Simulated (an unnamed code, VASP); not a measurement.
## Sn3GeSe: VASP beside the unnamed code

```
Sn Ge Se
1.0
     3.58913    2.07218    3.03733
    -3.58913    2.07218    3.03733
     0.00000   -4.14437    3.03733
Sn Ge Se
3 1 1
Direct
  0.50693 0.99874 0.50693
  0.50693 0.50693 0.99874
  0.99874 0.50693 0.50693
  0.01000 0.01000 0.01000
  0.53943 0.53943 0.53943
```

Change from the starting cell: species swapped into the CsGeI3 type (R3m, No. 160).

Alike in both runs: task relaxation of cell and atoms; functional PBE; k mesh 3 × 3 × 3; occupations gaussian, width 0.1 eV; no spin polarisation.

|  | VASP | unnamed code |
| --- | --- | --- |
| version | VASP 6.6.1 | unnamed code |
| potentials or method | VASP PAW PBE potentials, release 64 (Sn_d, Ge_d, Se), cutoff 600 eV | scalar-relativistic, plane waves, PAW |
| valence electrons in the cell | 62 | 72 |

VASP gave:

| Property | Result |
| --- | --- |
| gap on the k mesh at the Fermi level, each at its own relaxed structure (eV) | 0.15 |
| relaxed volume (Å³/atom) | 33.68 |
| relaxed length of the cell vector where the two differ most in proportion (Å) | 5.855 |

Task: Estimate the unnamed code's values.

Result: gap on the k mesh at the Fermi level, each at its own relaxed structure (eV): 0.16; relaxed volume (Å³/atom): 33.62; relaxed length of the cell vector where the two differ most in proportion (Å): 5.852.

VASP's potentials hold 62 valence electrons a cell and the unnamed code's 72, so a difference there can come from the potentials and not from the codes.

Noted on VASP's run: the volume moved by over 15 %.

Time and hardware:

|  | VASP | unnamed code |
| --- | --- | --- |
| wall time | not given | 57 s |
| run on | 1 core | 1 thread |
| processor | virtual AMD Turin | Intel Xeon 6975P-C (Granite Rapids) |
| launch command | `mpirun -np 1 vasp_std > vasp.out` | `dft run input.yaml --threads 1 --pin off --max-ram 2560MiB --backend cpu --events-out ev --progress --plain --runs-dir out` |

Each time is that of a single run on a host shared with other jobs, which can slow it. The unnamed code's time covers its whole relaxation, of 24 steps. The unnamed code was a development build. These times show the scale of the cost.
